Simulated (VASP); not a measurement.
# Al4N in VASP: a series of runs

Al4N is run at these levels: PBE; tasks: single point.

Program: VASP 6.6.1. These are calculated values, not measurements. Logs are shortened: lines on timing, memory, paths and dates and some standing lists are left out, and cuts for length are marked.

### Step 1. The cell of the first run

The cell holds a slab with vacuum, 5 atoms: a = 2.857 Å, b = 4.040 Å, c = 19.743 Å, α = 90.00°, β = 90.00°, γ = 90.00°.

### Step 2. Single point, PBE

File INCAR:

```
SYSTEM = Al4N
ALGO = Normal
DIPOL = 0.5 0.5 0.348
EDIFF = 1E-6
ENCUT = 520
GGA = PE
GGA_COMPAT = .FALSE.
IDIPOL = 3
ISIF = 2
ISMEAR = 0
LASPH = .TRUE.
LCHARG = .TRUE.
LDIPOL = .TRUE.
LELF = .TRUE.
LREAL = .FALSE.
LVACPOTAV = .TRUE.
LVHAR = .TRUE.
LWAVE = .FALSE.
NBANDS = 16
NELM = 120
NELMDL = -8
PREC = Accurate
SIGMA = 0.1
```

File KPOINTS:

```
k-points
0
G
  9 7 1
  0 0 0
```

File POSCAR:

```
Al4N
1.0
    2.8567582918      0.0000000000      0.0000000000
    0.0000000000      4.0400663207      0.0000000000
    0.0000000000      0.0000000000     19.7432786975
Al N
4 1
Direct
    0.5000000000      0.5000000000      0.2026005944
    0.0000000000      0.0000000000      0.2749482105
    0.5000000000      0.5000000000      0.3495466415
    0.0000000000      0.0000000000      0.4175232910
    0.0000000000      0.2000000000      0.4976889760
```

Potentials or basis: VASP PAW PBE potentials, release 64 (Al, N).

Command:

```console
$ cat potpaw_PBE.64/Al/POTCAR potpaw_PBE.64/N/POTCAR > POTCAR
$ mpirun -np 1 vasp_std > vasp.out
```

OUTCAR:

```text
SYSTEM = Al4N
   EDIFF = 1E-6
   ENCUT = 520
   GGA = PE
   ISIF = 2
   ISMEAR = 0
   LASPH = .TRUE.
   LREAL = .FALSE.
   NELM = 120
   NELMDL = -8
   PREC = Accurate

 ion  position               nearest neighbor table
   1  0.500  0.500  0.203-   2 2.86   2 2.86   2 2.86   2 2.86   3 2.90
   2  0.000  0.000  0.275-   4 2.81   1 2.86   1 2.86   1 2.86   1 2.86   3 2.88   3 2.88   3 2.88
                             3 2.88
   3  0.500  0.500  0.350-   4 2.81   4 2.81   4 2.81   4 2.81   2 2.88   2 2.88   2 2.88   2 2.88
                             1 2.90
   4  0.000  0.000  0.418-   5 1.78   3 2.81   3 2.81   3 2.81   3 2.81   2 2.81
   5  0.000  0.200  0.498-   4 1.78

  LATTYP: Found a simple orthorhombic cell.
 ALAT       =     2.8567582918
 B/A-ratio  =     1.4142135624
 C/A-ratio  =     6.9110777605

  Lattice vectors:

 A1 = (   2.8567582918,   0.0000000000,   0.0000000000)
 A2 = (   0.0000000000,   4.0400663207,   0.0000000000)
 A3 = (   0.0000000000,   0.0000000000,  19.7432786975)

Analysis of symmetry for initial positions (statically):
=====================================================================
 Subroutine PRICEL returns:
 Original cell was already a primitive cell.

 Routine SETGRP: Setting up the symmetry group for a
 simple orthorhombic supercell.

 Subroutine GETGRP returns: Found  2 space group operations
 (whereof  2 operations were pure point group operations)
 out of a pool of  8 trial point group operations.

The static configuration has the point symmetry C_1h.

Analysis of symmetry for dynamics (positions and initial velocities):
=====================================================================
 Subroutine PRICEL returns:
 Original cell was already a primitive cell.

 Routine SETGRP: Setting up the symmetry group for a
 simple orthorhombic supercell.

 Subroutine GETGRP returns: Found  2 space group operations
 (whereof  2 operations were pure point group operations)
 out of a pool of  8 trial point group operations.

The dynamic configuration has the point symmetry C_1h.

 Subroutine INISYM returns: Found  2 space group operations
 (whereof  2 operations are pure point group operations),
 and found     1 'primitive' translations

----------------------------------------------------------------------------------------

                                     Primitive cell

  volume of cell :     227.8669

  direct lattice vectors                    reciprocal lattice vectors
     2.856758292  0.000000000  0.000000000     0.350047116  0.000000000  0.000000000
     0.000000000  4.040066321  0.000000000     0.000000000  0.247520689  0.000000000
     0.000000000  0.000000000 19.743278697     0.000000000  0.000000000  0.050650149

  length of vectors
     2.856758292  4.040066321 19.743278697     0.350047116  0.247520689  0.050650149

  position of ions in fractional coordinates (direct lattice)
     0.500000000  0.500000000  0.202600594
     0.000000000  0.000000000  0.274948210
     0.500000000  0.500000000  0.349546641
     0.000000000  0.000000000  0.417523291
     0.000000000  0.200000000  0.497688976

  ion indices of the primitive-cell ions
   primitive index   ion index
                 1           1
                 2           2
                 3           3
                 4           4
                 5           5

----------------------------------------------------------------------------------------

 KPOINTS: k-points

Automatic generation of k-mesh.
 Grid dimensions read from file:
 generate k-points for:    9    7    1

 Generating k-lattice:

  Cartesian coordinates                     Fractional coordinates (reciprocal lattice)
     0.038894124  0.000000000  0.000000000     0.111111111  0.000000000  0.000000000
     0.000000000  0.035360098  0.000000000     0.000000000  0.142857143  0.000000000
     0.000000000  0.000000000  0.050650149     0.000000000  0.000000000  1.000000000

  Length of vectors
     0.038894124  0.035360098  0.050650149

  Shift w.r.t. Gamma in fractional coordinates (k-lattice)
     0.000000000  0.000000000  0.000000000

 Subroutine IBZKPT returns following result:
 ===========================================

 Found     20 irreducible k-points:

 Following reciprocal coordinates:
            Coordinates               Weight
  0.000000  0.000000  0.000000      1.000000
  0.111111  0.000000  0.000000      2.000000
  0.222222  0.000000  0.000000      2.000000
  0.333333  0.000000  0.000000      2.000000
  0.444444  0.000000  0.000000      2.000000
  0.000000  0.142857  0.000000      2.000000
[... 12 lines left out ...]
  0.333333  0.428571  0.000000      4.000000
  0.444444  0.428571  0.000000      4.000000
   k-points           NKPTS =     20   k-points in BZ     NKDIM =     20   number of bands    NBANDS=     16
   number of dos      NEDOS =    301   number of ions     NIONS =      5
   total plane-waves  NPLWV = 108000
   dimension x,y,z NGX =    24 NGY =   30 NGZ =  150
   dimension x,y,z NGXF=    48 NGYF=   60 NGZF=  300
   ions per type =               4   1
   NGX,Y,Z   is equivalent  to a cutoff of  13.97, 12.34, 12.63 a.u.
   NGXF,Y,Z  is equivalent  to a cutoff of  27.93, 24.69, 25.26 a.u.
 SYSTEM =  Al4N
   PREC   = accura    normal or accurate (medium, high low for compatibility)
   ISTART =      0    job   : 0-new  1-cont  2-samecut
   ICHARG =      2    charge: 1-file 2-atom 10-const
   ISPIN  =      1    spin polarized calculation?
   LNONCOLLINEAR =      F non collinear calculations
   LSORBIT =      F    spin-orbit coupling
   LASPH  =      T    aspherical Exc in radial PAW
   ENCUT  =  520.0 eV  38.22 Ry    6.18 a.u.   5.31  7.51 36.71*2*pi/ulx,y,z
   NELM   =    120;   NELMIN=  2; NELMDL= -8     # of ELM steps
   EDIFF  = 0.1E-05   stopping-criterion for ELM
   LREAL  =      F    real-space projection
   EDIFFG = 0.1E-04   stopping-criterion for IOM
   NSW    =      0    number of steps for IOM
   IBRION =     -1    ionic relax: 0-MD 1-quasi-New 2-CG
   NFREE  =      0    steps in history (QN), initial steepest desc. (CG)
   ISIF   =      2    stress and relaxation
   ISYM   =      2    0-nonsym 1-usesym 2-fastsym
   POTIM  = 0.5000    time-step for ionic-motion
   TEBEG  =    0.0;   TEEND  =   0.0 temperature during run
   PSTRESS=    0.0 pullay stress
   NELECT =      17.0000    total number of electrons
   NUPDOWN=      -1.0000    fix difference up-down
   EMIN   =  10.00;   EMAX   =-10.00  energy-range for DOS
   EFERMI =   0.00;   METHOD = LEGACY
   ISMEAR =     0;   SIGMA  =   0.10  broadening in eV -4-tet -1-fermi 0-gaus
   EFERMI_NEDOS =   21; number of points for ismear=-14 and -15
   IALGO  =     38    algorithm
   IMIX   =      4    mixing-type and parameters
     AMIX     =   0.40;   BMIX     =  1.00
     AMIX_MAG =   1.60;   BMIX_MAG =  1.00
  volume/ion in A,a.u.               =      45.57       307.54
  Fermi-wavevector in a.u.,A,eV,Ry     =   0.689177  1.302356  6.462289  0.474965
  Thomas-Fermi vector in A             =   1.770187
   LORBIT       =      0    0 simple, 1 ext, 2 COOP (PROOUT), +10 PAW based schemes
   GGA     = PE    functional components
   LHFCALC =     F    Hartree Fock is set to
   AEXX    =    0.0000 exact exchange contribution
   IVDW    =     0    specifies the selected vdW correction
   LEPSILON=     F    determine dielectric tensor
   LRPA    =     F    only Hartree local field effects (RPA)
 non-spin polarized calculation
 Gauss-broadening in eV      SIGMA  =   0.10
  energy-cutoff  :      520.00
  volume of cell :      227.87
 maximum number of plane-waves:      6163
 NGX is ok and might be reduce to    24
   NGX = 11   NGY = 15   NGZ = 73

 number of electron      17.0000000 magnetization

 dipolmoment           0.000000      0.000000      0.268767 electrons x Angstroem

 Free energy of the ion-electron system (eV)
  ---------------------------------------------------
  ext. energy  EPLUGINS =         0.00000000
  ---------------------------------------------------
  free energy    TOTEN  =       -18.51339476 eV

  energy without entropy =      -18.49426866  energy(sigma->0) =      -18.50383171

 E-fermi :  -1.7230     XC(G=0):  -4.3963

 val. band max:       -1.7310534551   @ k =   0.1111   0.1429   0.0000
 cond. band min:      -1.6878943303   @ k =   0.4444   0.0000   0.0000
 fundamental gap:      0.0431591248
 Fermi energy:        -1.7230271686

 k-point     1 :       0.0000    0.0000    0.0000
  band No.  band energies     occupation
      1     -14.5269      2.00000
      2     -11.7913      2.00000
      3      -9.1309      2.00000
      4      -5.6013      2.00000
      5      -3.7944      2.00000
      6      -3.2072      2.00000
[... 8 lines left out ...]
     15       3.4083      0.00000
     16       4.3440      0.00000

 k-point     2 :       0.1111    0.0000    0.0000
  band No.  band energies     occupation
      1     -14.4378      2.00000
      2     -11.5737      2.00000
      3      -8.9194      2.00000
      4      -5.4063      2.00000
      5      -3.5962      2.00000
      6      -3.0826      2.00000
[... 8 lines left out ...]
     15       2.7456      0.00000
     16       3.8620      0.00000

 k-point     3 :       0.2222    0.0000    0.0000
  band No.  band energies     occupation
      1     -14.2004      2.00000
      2     -10.9220      2.00000
      3      -8.2891      2.00000
      4      -4.8442      2.00000
      5      -3.0200      2.00000
      6      -2.7521      2.00000
[... 8 lines left out ...]
     15       2.6536      0.00000
     16       3.4098      0.00000

 k-point     4 :       0.3333    0.0000    0.0000
  band No.  band energies     occupation
      1     -13.9055      2.00000
      2      -9.8398      2.00000
      3      -7.2572      2.00000
      4      -4.2353      2.00000
      5      -4.0522      2.00000
      6      -2.9255      2.00000
[... 8 lines left out ...]
     15       2.6120      0.00000
     16       3.6716      0.00000

 k-point     5 :       0.4444    0.0000    0.0000
  band No.  band energies     occupation
      1     -13.6953      2.00000
      2      -8.3379      2.00000
      3      -6.4556      2.00000
      4      -5.8506      2.00000
      5      -4.3814      2.00000
      6      -3.1269      2.00000
[... 8 lines left out ...]
     15       2.2684      0.00000
     16       2.8834      0.00000

 k-point     6 :       0.0000    0.1429    0.0000
  band No.  band energies     occupation
      1     -14.5037      2.00000
      2     -11.6144      2.00000
      3      -8.9678      2.00000
      4      -5.5469      2.00000
      5      -5.3818      2.00000
      6      -3.3301      2.00000
[... 8 lines left out ...]
     15       3.3393      0.00000
     16       4.6845      0.00000
[... 191 lines left out ...]
 k-point    17 :       0.1111    0.4286    0.0000
  band No.  band energies     occupation
      1     -14.3260      2.00000
      2      -9.9793      2.00000
      3      -8.7590      2.00000
      4      -7.3932      2.00000
      5      -6.2359      2.00000
      6      -4.1699      2.00000
[... 8 lines left out ...]
     15       4.3031      0.00000
     16       5.0844      0.00000

 k-point    18 :       0.2222    0.4286    0.0000
  band No.  band energies     occupation
      1     -14.1047      2.00000
      2      -9.3281      2.00000
      3      -8.1134      2.00000
      4      -6.7578      2.00000
      5      -5.6263      2.00000
      6      -3.6492      2.00000
[... 8 lines left out ...]
     15       3.0871      0.00000
     16       4.1962      0.00000

 k-point    19 :       0.3333    0.4286    0.0000
  band No.  band energies     occupation
      1     -13.8297      2.00000
      2      -8.2507      2.00000
      3      -7.0474      2.00000
      4      -5.7283      2.00000
      5      -4.6694      2.00000
      6      -3.1732      2.00000
[... 8 lines left out ...]
     15       2.4429      0.00000
     16       3.6879      0.00000

 k-point    20 :       0.4444    0.4286    0.0000
  band No.  band energies     occupation
      1     -13.6338      2.00000
      2      -6.7650      2.00000
      3      -5.6070      2.00000
      4      -4.8962      2.00000
      5      -4.4416      2.00000
      6      -3.7995      2.00000
[... 8 lines left out ...]
     15       1.6118      0.00000
     16       3.3728      0.00000

------------------------ aborting loop because EDIFF is reached ----------------------------------------

  FORCE on cell =-STRESS in cart. coord.  units (eV):
  Direction    XX          YY          ZZ          XY          YZ          ZX
  --------------------------------------------------------------------------------------
  -------------------------------------------------------------------------------------
  Total       -3.5418362      0.1036562     -0.5227445      0.0000000      0.2678209      0.0000000
  in kB      -24.9033510      0.7288271     -3.6755199      0.0000000      1.8831015      0.0000000
  external PRESSURE =      -9.2833479 kB  Pullay stress =       0.0000000 kB

 VOLUME and BASIS-vectors are now :
 -----------------------------------------------------------------------------
  energy-cutoff  :      520.00
  volume of cell :      227.87
      direct lattice vectors                 reciprocal lattice vectors
     2.856758292  0.000000000  0.000000000     0.350047116  0.000000000  0.000000000
     0.000000000  4.040066321  0.000000000     0.000000000  0.247520689  0.000000000
     0.000000000  0.000000000 19.743278697     0.000000000  0.000000000  0.050650149

 POSITION                                       TOTAL-FORCE (eV/Angst)
 -----------------------------------------------------------------------------------
      1.42838      2.02003      4.00000         0.000000      0.114951      0.273478
      0.00000      0.00000      5.42838         0.000000      0.008045     -0.246603
      1.42838      2.02003      6.90120         0.000000      0.084446      0.077296
      0.00000      0.00000      8.24328         0.000000     -0.770942     -0.125474
      0.00000      0.80801      9.82601         0.000000      0.563500      0.021303
 -----------------------------------------------------------------------------------
    total drift:                               -0.000000     -0.000039      0.000103

  FREE ENERGIE OF THE ION-ELECTRON SYSTEM (eV)
  ---------------------------------------------------
  free  energy   TOTEN  =       -18.5133947638 eV

  energy  without entropy=      -18.4942686628  energy(sigma->0) =      -18.50383171

 vacuum level on the upper side and lower side of the slab         6.490         2.276
```

Run time: 2.7 min. Hardware: 1 thread of Intel Xeon 8481C, shared host; peak memory 0.35 GiB.

Results:

| Quantity | Value |
| --- | --- |
| Free energy | -18.5134 eV |
| Largest force | 0.781 eV/Å |
| Band gap on the k mesh | zero (an odd number of electrons rules out a gap without spin polarisation) |

Forces in eV/Å, atoms in the order of the input:
```
Al   0.000  0.115  0.273
Al   0.000  0.008 -0.247
Al   0.000  0.084  0.077
Al   0.000 -0.771 -0.125
N    0.000  0.564  0.021
```

Levels at points of the mesh, in eV from the Fermi level:
```csv
k point,band 5,band 6,band 7,band 8,band 9,band 10,band 11,band 12
"(0.00, 0.00, 0.00)",-2.07,-1.48,-0.74,-0.30,0.15,1.11,1.29,2.43
```

### Step 3. Single point, PBE

File INCAR:

```
SYSTEM = Al4N
ALGO = Normal
DIPOL = 0.5 0.5 0.336
EDIFF = 1E-6
ENCUT = 520
GGA = PE
GGA_COMPAT = .FALSE.
IDIPOL = 3
ISIF = 2
ISMEAR = 0
LASPH = .TRUE.
LCHARG = .FALSE.
LDIPOL = .TRUE.
LREAL = .FALSE.
LWAVE = .FALSE.
NBANDS = 16
NELM = 120
NELMDL = -8
PREC = Accurate
SIGMA = 0.1
```

KPOINTS is that of step 2.

POSCAR, as its differences from that of step 2:

```diff
@@ -12,2 +12,2 @@
     0.0000000000      0.0000000000      0.4175232910
-    0.0000000000      0.2000000000      0.4976889760
+    0.5000000000      0.4000000000      0.4377675962
```

Potentials or basis: VASP PAW PBE potentials, release 64 (Al, N).

Command:

```console
$ cat potpaw_PBE.64/Al/POTCAR potpaw_PBE.64/N/POTCAR > POTCAR
$ mpirun -np 1 vasp_std > vasp.out
```

Run time: 88 s. Hardware: 1 thread of Intel Xeon (Emerald Rapids), shared host; peak memory 0.35 GiB.

The run converged. Its results:

```yaml
Free_energy: -21.3505 eV
Largest_force: 2.514 eV/Å
Band_gap_on_the_k_mesh: zero (an odd number of electrons rules out a gap without spin polarisation)
```

Forces on the atoms (eV/Å):
```
Al   0.000 -0.065  0.378
Al   0.000 -0.168 -0.084
Al   0.000  0.489 -1.480
Al   0.000  2.227  1.167
N    0.000 -2.483  0.019
```

Levels at points of the mesh, in eV from the Fermi level:
```tsv
k point	band 4	band 5	band 6	band 7	band 8	band 9	band 10	band 11	band 12	band 13
(0.00, 0.00, 0.00)	-4.00	-3.31	-3.14	-1.25	-0.19	-0.17	0.17	1.94	2.93	3.56
```

### Step 4. Single point, PBE

File INCAR:

```
ALGO = Normal ; DIPOL = 0.5 0.5 0.336
EDIFF = 1E-6 ; ENCUT = 520
GGA = PE ; GGA_COMPAT = False
IDIPOL = 3 ; ISIF = 2
ISMEAR = 0 ; LASPH = True
LCHARG = True ; LDIPOL = True
LELF = True ; LREAL = False
LVACPOTAV = True ; LVHAR = True
LWAVE = False ; NBANDS = 16
NELM = 120 ; NELMDL = -8
PREC = Accurate ; SIGMA = 0.1
```

File KPOINTS:

```
k-points
0
Gamma
  9 7 1
```

POSCAR, as its differences from that of step 3:

```diff
@@ -12,2 +12,2 @@
     0.0000000000      0.0000000000      0.4175232910
-    0.5000000000      0.4000000000      0.4377675962
+    0.5000000000      0.2000000000      0.4358221735
```

Command:

```console
$ cat potpaw_PBE.64/Al/POTCAR potpaw_PBE.64/N/POTCAR > POTCAR
$ mpirun -np 1 vasp_std > vasp.out
```

Run time: 1.7 min. Hardware: 1 thread of Intel Xeon (Emerald Rapids), shared host; peak memory 0.35 GiB.

The run converged. Its results:

```
Free energy            : -22.1042 eV
Largest force          : 3.117 eV/Å
Band gap on the k mesh : zero (an odd number of electrons rules out a gap without spin polarisation)
```

Forces in eV/Å, atoms in the order of the input:
```
Al   0.000  0.047  0.328
Al   0.000 -0.111 -0.516
Al   0.000 -0.756  0.732
Al   0.000 -2.297 -0.553
N    0.000  3.117  0.009
```

Levels at points of the mesh, in eV from the Fermi level:
```tsv
k point	band 6	band 7	band 8	band 9	band 10	band 11
(0.00, 0.00, 0.00)	-2.78	-2.23	-1.18	-0.01	0.24	2.13
```

### Step 5. Overview

```tsv
cell	gap on the mesh (eV)	largest force (eV/Å)
as given, atomic positions A	none	0.78
as given, atomic positions B	none	2.51
as given, atomic positions C	none	3.12
```

Alike in all rows: task single point; level PBE; potentials or basis VASP PAW PBE potentials, release 64 (Al, N); no spin polarisation; k mesh 9 × 7 × 1; cutoff (eV) 520; smearing gaussian 0.1 eV.

Total energies depend on the potentials used, so only differences within one code and one set of settings carry meaning.

The gap in the log of VASP goes by the Fermi energy; the results here count the filled bands.